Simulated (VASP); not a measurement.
Input of a VASP 6.6.1 run:

File INCAR:

```
ALGO     = Normal         # electronic algorithm
DIPOL    = 0.5 0.5 0.295
EDIFF    = 1E-6           # SCF threshold, eV
ENCUT    = 520            # plane-wave cutoff, eV
GGA      = PE             # functional
IDIPOL   = 3            
ISIF     = 2              # what is computed and relaxed
ISMEAR   = -1             # smearing method
LASPH    = T              # aspherical terms in the spheres
LCHARG   = T              # write CHGCAR
LDIPOL   = T            
LELF     = T              # ELF
LREAL    = F              # projectors in reciprocal space
LVACPOTAV= T            
LVHAR    = T            
LWAVE    = F              # write WAVECAR
NBANDS   = 20             # bands
NELM     = 60             # most SCF steps
PREC     = Accurate       # precision mode
SIGMA    = 0.02           # smearing width, eV
```

KPOINTS

```
k-points
0
Gamma
  12 12 1
```

POSCAR

```
SnSe2
1.0
    3.7944583551      0.0000000000      0.0000000000
   -1.8972291775      3.2860973291      0.0000000000
    0.0000000000      0.0000000000     30.5319178408
Sn Se
1 2
Direct
    0.3333333333      0.6666666667      0.2947734907
    0.6666666667      0.3333333333      0.3512628578
    0.6666666667      0.3333333333      0.2382841237
```

Potentials or basis: VASP PAW PBE potentials, release 64 (Sn_d, Se).

Run with:

```bash
$ cat potpaw_PBE.64/Sn_d/POTCAR potpaw_PBE.64/Se/POTCAR > POTCAR
$ mpirun -np 1 vasp_std > vasp.out
```

**Question.** Predict the band gap on the k mesh.

**Answer.** 0.02 eV, indirect (least direct gap 0.50 eV).

**Question.** What does it give for the largest force?

**Answer.** 0.012 eV/Å.

Forces on the atoms (eV/Å):
```
Sn   0.000  0.000  0.000
Se   0.000  0.000  0.012
Se   0.000  0.000 -0.012
```

Caveat: spin-orbit coupling is left out, which moves the levels of the heavy elements.

Time and hardware: the PBE single point behind this (3 atoms in its input) took 2.5 min of wall time on one MPI rank of Intel Xeon Platinum 8559C (Emerald Rapids). The host was shared, so the time is rough.
